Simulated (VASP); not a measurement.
# ReP (Fm-3m) in VASP: notebook, part 2 of 2

VASP 6.6.1. Earlier steps stand in the parts before.

## Step 3: Single point, PBEsol (14.13 Å³/atom)

This run uses another cell than the first one, of 14.13 Å³/atom.

Contents of INCAR:

```
ALGO     = Normal         # electronic algorithm
EDIFF    = 1E-7           # SCF threshold, eV
ENCUT    = 520            # plane-wave cutoff, eV
GGA      = PS             # functional
ISIF     = 2              # what is computed and relaxed
ISMEAR   = 0              # smearing method
LASPH    = True           # aspherical terms in the spheres
LCHARG   = False          # write CHGCAR
LREAL    = False          # projectors in reciprocal space
LWAVE    = False          # write WAVECAR
NBANDS   = 13             # bands
NELM     = 80             # most SCF steps
PREC     = Accurate       # precision mode
SIGMA    = 0.05           # smearing width, eV
```

Contents of KPOINTS:

```
k-points
0
Gamma
  12 12 12
```

Contents of POSCAR:

```
ReP
1.0
    0.0000000000      2.4177612061      2.4177612061
    2.4177612061      0.0000000000      2.4177612061
    2.4177612061      2.4177612061      0.0000000000
Re P
1 1
Direct
    0.5000000000      0.5000000000      0.5000000000
    0.0000000000      0.0000000000      0.0000000000
```

Potentials or basis: VASP PAW PBE potentials, release 64 (Re, P).

Run with:

```
> cat potpaw_PBE.64/Re/POTCAR potpaw_PBE.64/P/POTCAR > POTCAR
> mpirun -np 1 vasp_std > vasp.out
```

It took 22 s on 1 thread of Intel Xeon 8481C, shared host; peak memory 0.17 GiB.

The run converged. Its results:

```
Free energy            : -17.9375 eV
Pressure               : 6.7 GPa
Band gap on the k mesh : zero (bands 6 and 7 overlap by 0.80 eV)
```

Levels at points of the mesh, in eV from the Fermi level:
| k point | band 4 | band 5 | band 6 | band 7 | band 8 | band 9 |
| --- | --- | --- | --- | --- | --- | --- |
| (0.00, 0.00, 0.00) | -3.11 | -2.63 | -2.63 | -0.26 | -0.26 | -0.26 |
| (0.50, 0.00, 0.00) | -5.89 | -0.24 | -0.24 | 0.66 | 3.25 | 6.28 |
| (0.50, 0.50, 0.00) | -2.59 | -2.59 | -1.42 | 0.52 | 0.57 | 0.57 |

Caveat: the cell stands under pressure; the PAW data sets were made with another functional, which shifts forces and pressure a little; spin-orbit coupling is left out, which moves the levels of the heavy elements.

## Step 4: Single point, PBEsol

This run uses another cell than the first one, of 14.42 Å³/atom.

Contents of INCAR:

```
ALGO = Normal
EDIFF = 1E-7
ENCUT = 520
GGA = PS
ISIF = 2
ISMEAR = 0
LASPH = True
LCHARG = True
LELF = True
LREAL = False
LVHAR = True
LWAVE = False
NBANDS = 13
NELM = 60
PREC = Accurate
SIGMA = 0.05
```

KPOINTS is that of step 3.

Contents of POSCAR:

```
ReP
1.0
    0.0000000000      2.4340979260      2.4340979260
    2.4340979260      0.0000000000      2.4340979260
    2.4340979260      2.4340979260      0.0000000000
Re P
1 1
Direct
    0.5000000000      0.5000000000      0.5000000000
    0.0000000000      0.0000000000      0.0000000000
```

Potentials or basis: VASP PAW PBE potentials, release 64 (Re, P).

Run with:

```
> cat potpaw_PBE.64/Re/POTCAR potpaw_PBE.64/P/POTCAR > POTCAR
> mpirun -np 1 vasp_std > vasp.out
```

OUTCAR:

```text
EDIFF = 1E-7
   ENCUT = 520
   GGA = PS
   ISIF = 2
   ISMEAR = 0
   LASPH = True
   LREAL = False
   NELM = 60
   PREC = Accurate

 ion  position               nearest neighbor table
   1  0.500  0.500  0.500-   2 2.43   2 2.43   2 2.43   2 2.43   2 2.43   2 2.43
   2  0.000  0.000  0.000-   1 2.43   1 2.43   1 2.43   1 2.43   1 2.43   1 2.43

  LATTYP: Found a face centered cubic cell.
 ALAT       =     4.8681958520

  Lattice vectors:

 A1 = (   0.0000000000,   2.4340979260,   2.4340979260)
[... 571 lines left out ...]
------------------------ aborting loop because EDIFF is reached ----------------------------------------

  FORCE on cell =-STRESS in cart. coord.  units (eV):
  Direction    XX          YY          ZZ          XY          YZ          ZX
  --------------------------------------------------------------------------------------
  -------------------------------------------------------------------------------------
  Total        0.2723961      0.2723961      0.2723961      0.0000000      0.0000000     -0.0000000
  in kB       15.1309912     15.1309912     15.1309912      0.0000000      0.0000000     -0.0000000
  external PRESSURE =      15.1309912 kB  Pullay stress =       0.0000000 kB

 VOLUME and BASIS-vectors are now :
 -----------------------------------------------------------------------------
  energy-cutoff  :      520.00
  volume of cell :       28.84
      direct lattice vectors                 reciprocal lattice vectors
     0.000000000  2.434097926  2.434097926    -0.205414907  0.205414907  0.205414907
     2.434097926  0.000000000  2.434097926     0.205414907 -0.205414907  0.205414907
     2.434097926  2.434097926  0.000000000     0.205414907  0.205414907 -0.205414907

 POSITION                                       TOTAL-FORCE (eV/Angst)
 -----------------------------------------------------------------------------------
      2.43410      2.43410      2.43410        -0.000000      0.000000     -0.000000
      0.00000      0.00000      0.00000         0.000000     -0.000000      0.000000
 -----------------------------------------------------------------------------------
    total drift:                                0.000000      0.000000      0.000000

  FREE ENERGIE OF THE ION-ELECTRON SYSTEM (eV)
  ---------------------------------------------------
  free  energy   TOTEN  =       -17.9524966593 eV

  energy  without entropy=      -17.9493248581  energy(sigma->0) =      -17.95091076
```

stdout:

```text
POSCAR found type information on POSCAR ReP
 POSCAR found :  2 types and       2 ions
 scaLAPACK will be used
 -----------------------------------------------------------------------------
|                                                                             |
|                                                                             |
|     You enforced a specific xc type in the INCAR file but a different       |
|     I HOPE YOU KNOW WHAT YOU ARE DOING!                                     |
|                                                                             |
 -----------------------------------------------------------------------------

 LDA part: xc-table for (Slater+PW92), standard interpolation
 POSCAR, INCAR and KPOINTS ok, starting setup
 FFT: planning ... GRIDC
 FFT: planning ... GRID_SOFT
 FFT: planning ... GRID
 WAVECAR not read
 entering main loop
```

Wall time 17 s (1 thread of Intel Xeon 8481C, shared host); peak memory 0.17 GiB.

What came out:

```
Free energy            : -17.9525 eV
Pressure               : 1.5 GPa
Band gap on the k mesh : zero (bands 6 and 7 overlap by 0.80 eV)
```

Caveat: the PAW data sets were made with another functional, which shifts forces and pressure a little; spin-orbit coupling is left out, which moves the levels of the heavy elements.

## Step 5: Single point, PBEsol (14.65 Å³/atom)

This run uses another cell than the first one, of 14.65 Å³/atom.

Contents of INCAR:

```
PREC = Accurate
ENCUT = 600
EDIFF = 1E-6
ISMEAR = 0
SIGMA = 0.05
LREAL = False
LASPH = True
NELM = 120
ALGO = Normal
ISIF = 2
LWAVE = False
LCHARG = False
GGA = PS
NBANDS = 13
GGA_COMPAT = False
```

Contents of KPOINTS:

```
regular mesh
0
Gamma
  12 12 12
```

Contents of POSCAR:

```
ReP
1.0
    0.0000000000      2.4471351359      2.4471351359
    2.4471351359      0.0000000000      2.4471351359
    2.4471351359      2.4471351359      0.0000000000
Re P
1 1
Direct
    0.5000000000      0.5000000000      0.5000000000
    0.0000000000      0.0000000000      0.0000000000
```

Run with:

```
> cat potpaw_PBE.64/Re/POTCAR potpaw_PBE.64/P/POTCAR > POTCAR
> mpirun -np 1 vasp_std > vasp.out
```

It took 29 s on 1 thread of Intel Xeon 8481C, shared host; peak memory 0.18 GiB.

The run converged. Its results:

| Property | Result |
| --- | --- |
| Free energy | -17.9523 eV |
| Pressure | -2.3 GPa |
| Band gap on the k mesh | zero (bands 6 and 7 overlap by 0.79 eV) |

Levels at points of the mesh, in eV from the Fermi level:
| k point | band 4 | band 5 | band 6 | band 7 | band 8 | band 9 |
| --- | --- | --- | --- | --- | --- | --- |
| (0.00, 0.00, 0.00) | -2.91 | -2.47 | -2.47 | -0.26 | -0.26 | -0.26 |
| (0.50, 0.00, 0.00) | -5.65 | -0.23 | -0.23 | 0.60 | 3.29 | 6.25 |
| (0.50, 0.50, 0.00) | -2.52 | -2.52 | -1.33 | 0.47 | 0.54 | 0.54 |

Caveat: the PAW data sets were made with another functional, which shifts forces and pressure a little; spin-orbit coupling is left out, which moves the levels of the heavy elements.

## Step 6: The runs side by side

| cell | cutoff (eV) | gap on the mesh (eV) | pressure (GPa) |
| --- | --- | --- | --- |
| a = 3.396 Å, angles 60.0°, 2 atoms | 520 | none | 12.6 |
| a = 3.419 Å, angles 60.0°, 2 atoms | 520 | none | 6.7 |
| a = 3.442 Å, angles 60.0°, 2 atoms | 520 | none | 1.5 |
| a = 3.461 Å, angles 60.0°, 2 atoms | 600 | none | -2.3 |

Alike in all rows: task single point; level PBEsol; potentials or basis VASP PAW PBE potentials, release 64 (Re, P); no spin polarisation; k mesh 12 × 12 × 12; smearing gaussian 0.05 eV.

Caveats: the PAW data sets were made with another functional, which shifts forces and pressure a little; spin-orbit coupling is left out, which moves the levels of the heavy elements; the cell stands under pressure (at least some runs).

Total energies depend on the potentials used, so only differences within one code and one set of settings carry meaning.
